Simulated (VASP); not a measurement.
Here is a VASP 6.6.1 calculation.

Contents of INCAR:

```
SYSTEM = Si4O
  PREC = Accurate
  ENCUT = 520
  EDIFF = 1E-6
  ISMEAR = 0
  SIGMA = 0.05
  LREAL = .FALSE.
  LASPH = .TRUE.
  NELM = 150
  ALGO = Normal
  ISIF = 2
  LWAVE = .FALSE.
  LCHARG = .FALSE.
  ISPIN = 2
  MAGMOM = 0 0 0 0 2
  LORBIT = 11
  LDIPOL = .TRUE.
  IDIPOL = 3
  DIPOL = 0.5 0.5 0.327
  GGA = PE
  IVDW = 12
  NBANDS = 23
```

KPOINTS

```
Automatic mesh
0
G
  7 7 1
  0 0 0
```

The input POSCAR:

```
Si4O
1.0
    3.8333442603      0.0000000000      0.0000000000
    0.0000000000      3.8333442603      0.0000000000
    0.0000000000      0.0000000000     21.1034818054
Si O
4 1
Direct
    0.0000000000      0.5000000000      0.1895421825
    0.0000000000      0.0000000000      0.2537634268
    0.5000000000      0.0000000000      0.3207061911
    0.5000000000      0.5000000000      0.3839879068
    1.0000000000      1.0000000000      0.4882361072
```

Potentials or basis: VASP PAW PBE potentials, release 64 (Si, O).

Run with:

```bash
$ cat potpaw_PBE.64/Si/POTCAR potpaw_PBE.64/O/POTCAR > POTCAR
$ mpirun -np 1 vasp_std > vasp.out
```

(1) Predict the net moment.

(2) What does it give for the largest force?

(3) Predict the dispersion energy per atom.

(4) Estimate the site moments.

Results:

(1) 1.90 μB per cell.

(2) 0.678 eV/Å.

(3) -0.201 eV.

(4) Si +0.00, -0.00, +0.02, +0.06; O +1.39 μB.

The PBE+D3(BJ) single point behind this (5 atoms in its input) needed 19 min (wall time) on one MPI rank of Intel Xeon 6975P-C. The host was shared with other jobs.
